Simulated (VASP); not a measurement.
The system is FeW3Se8.

```
Fe W Se
1.0
     6.58000    0.00000    0.00000
    -3.29000    5.69844    0.00000
     0.00000    0.00000   12.97000
Fe W Se
2 6 16
Direct
  0.16924 0.34211 0.24973
  0.33508 0.16484 0.74963
  0.16598 0.83262 0.24974
  0.66466 0.33058 0.24976
  0.66522 0.83256 0.24976
  0.33295 0.66542 0.74966
  0.83400 0.16647 0.74969
  0.83407 0.66512 0.74964
  0.16845 0.33104 0.62299
  0.16740 0.83262 0.62234
  0.66668 0.33176 0.62236
  0.66712 0.83243 0.62155
  0.33019 0.16861 0.12339
  0.33445 0.67071 0.12157
  0.83527 0.16773 0.12295
  0.83175 0.66484 0.12165
  0.16835 0.33128 0.87643
  0.16733 0.83262 0.87693
  0.66658 0.33185 0.87694
  0.66702 0.83226 0.87779
  0.32996 0.16884 0.37604
  0.33444 0.67084 0.37793
  0.83539 0.16792 0.37656
  0.83187 0.66491 0.37785
```

Base run:

```yaml
Program: VASP 6.6.1
Functional: PBEsol
Potentials_or_basis: VASP PAW PBE potentials, release 64 (Fe, W_sv, Se)
Cutoff: 520 eV
k_mesh: 3 × 3 × 2
Occupations: gaussian, width 0.05 eV
Spin: collinear spin, antiferromagnetic start
Starting_moments: "[2.95, -2.96, -0.07, -0.06, -0.07, 0.07, 0.07, 0.06, 0.06, 0.07, 0.07, 0.02, -0.07, -0.06, -0.07, -0.02, 0.07, 0.07, 0.07, 0.02, -0.07, -0.06, -0.07, -0.02] μB"
Hubbard_terms: Fe d U = 4.0 eV
```

Its results: band gap on the k mesh 0.19 eV; pressure 0.3 GPa; net moment 0.00 μB per cell; site moments Fe +3.16, -3.16; W -0.13, -0.12, +0.12, +0.13 (each value once); Se +0.06, +0.02, -0.06, -0.02 (each value once) μB; largest force 0.121 eV/Å.

The run is repeated on the same cell with these changes: spin from collinear spin, antiferromagnetic start to collinear spin; moments at the start from [2.95, -2.96, -0.07, -0.06, -0.07, 0.07, to [3.24, 3.25, -0.07, -0.06, -0.08, -0.07,. What comes out?

Band gap on the k mesh 0.04 eV (least direct gap 0.13 eV); pressure 0.3 GPa; net moment 4.04 μB per cell; site moments Fe +3.17; W -0.13, -0.12 (each value once); Se -0.06, -0.02 (each value once) μB; largest force 0.124 eV/Å.

Caveats: the PAW data sets were made with another functional, which shifts forces and pressure a little; spin-orbit coupling is left out, which moves the levels of the heavy elements; the antiferromagnetic order is the one typed at the start, and another may lie lower (at least some runs).

A k mesh can miss the band edges.

Timing: of two timed runs behind this (PBEsol+U single point; inputs of 24 atoms), the shorter took 11 min of wall time and the longer 16 min, on one NVIDIA H100 GPU, with one MPI rank of AMD EPYC 7R13 (Zen 3). Launch command: `mpirun -np 1 vasp_std > vasp.out`. The hosts and some GPUs were shared with other jobs.
